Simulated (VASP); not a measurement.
Write the native input for VASP 6.6.1 that does the following.

```
Task                   : single point
Functional             : PBE
Potentials or basis    : VASP PAW PBE potentials, release 64 (In_d, Ga_d, Cu)
Cutoff                 : 600 eV
k mesh                 : 4 × 4 × 4
Occupations            : gaussian, width 0.1 eV
Spin                   : no spin polarisation
Dipole correction      : no
Further INCAR settings : ALGO = Normal; EDIFF = 1e-06; NBANDS = 40
```

The structure of In3GaCu lies in POSCAR:

```
In3GaCu
1.0
    5.0484376885      0.0000000000      0.0000000000
    0.0000000000      5.0484376885      0.0000000000
    0.0000000000      0.0000000000      5.1465463316
In Ga Cu
3 1 1
Direct
    0.5000000000      0.5000000000      0.9435751554
    0.0000000000      0.5000000000      0.5114257203
    0.5000000000      0.0000000000      0.5114257203
    0.0000000000      0.0000000000      0.0584905075
    0.5000000000      0.5000000000      0.4350828965
```

The input as run:

INCAR

```
PREC     = Accurate       # precision mode
ENCUT    = 600            # plane-wave cutoff, eV
EDIFF    = 1E-6           # SCF threshold, eV
ISMEAR   = 0              # smearing method
SIGMA    = 0.1            # smearing width, eV
LREAL    = F              # projectors in reciprocal space
LASPH    = T              # aspherical terms in the spheres
NELM     = 120            # most SCF steps
ALGO     = Normal         # electronic algorithm
ISIF     = 2              # what is computed and relaxed
LWAVE    = F              # write WAVECAR
LCHARG   = T              # write CHGCAR
GGA      = PE             # functional
LELF     = T              # ELF
LVHAR    = T            
NBANDS   = 40             # bands
GGA_COMPAT= F
```

KPOINTS

```
regular mesh
0
Gamma
  4 4 4
```

Potentials or basis: VASP PAW PBE potentials, release 64 (In_d, Ga_d, Cu).

The run is started by

```bash
$ cat potpaw_PBE.64/In_d/POTCAR potpaw_PBE.64/Ga_d/POTCAR potpaw_PBE.64/Cu/POTCAR > POTCAR
$ mpirun -np 1 vasp_std > vasp.out
```

It gave:

```yaml
Pressure: -0.1 GPa
Largest_force: 0.030 eV/Å
Band_gap_on_the_k_mesh: zero (an odd number of electrons rules out a gap without spin polarisation)
```

Caveat: spin-orbit coupling is left out, which moves the levels of the heavy elements.

It took 3.7 min on 1 thread of Intel Xeon 8259CL, on a shared host, peak memory 0.31 GiB.
